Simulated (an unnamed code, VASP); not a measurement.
**SnGe2 in VASP and in the unnamed code**

```
Sn Ge
1.0
     3.94632    0.00000    0.00000
    -1.97316    3.41762    0.00000
     0.00000    0.00000    4.40986
Sn Ge
1 2
Direct
  0.00000 0.00000 0.00000
  0.33333 0.66667 0.50000
  0.66667 0.33333 0.50000
```

Change from the starting cell: species swapped into the ScB2 type (P6/mmm, No. 191).

Alike in both runs: task single point; functional PBE; k mesh 6 × 6 × 4; occupations gaussian, width 0.1 eV; no spin polarisation.

```csv
,VASP,unnamed code
version,VASP 6.6.1,unnamed code
potentials or method,"VASP PAW PBE potentials, release 64 (Sn_d, Ge_d)","scalar-relativistic, plane waves, PAW"
plane-wave cutoff (eV),520,420
valence electrons in the cell,42,42
```

|  | VASP | unnamed code | unnamed code less VASP |
| --- | --- | --- | --- |
| gap on the k mesh at the Fermi level (eV) | none | none | - |
| pressure (GPa) | 20.0 | 20.1 | +0.06 |
| traceless stress, the component that is largest in VASP (GPa) | -8.99 | -9.04 | -0.057 |

A gap of «none» marks a metal or a gap that the smearing closes.

Cost of the runs:

|  | VASP | unnamed code |
| --- | --- | --- |
| wall time | not given | 4 s |
| run on | 1 core | 1 thread |
| processor | Intel Xeon Platinum 8259CL (Skylake/Cascade Lake) | Intel Xeon at 2.5 GHz (Skylake/Cascade Lake) |
| launch command | `mpirun -np 1 vasp_std > vasp.out` | `dft run input.yaml --threads 1 --pin off --max-ram 2560MiB --backend cpu --events-out ev --progress --plain --runs-dir out` |

Each run was timed once on a host shared with other jobs, which can slow it. A run may also have computed things that aren't shown. The unnamed code was a development build.
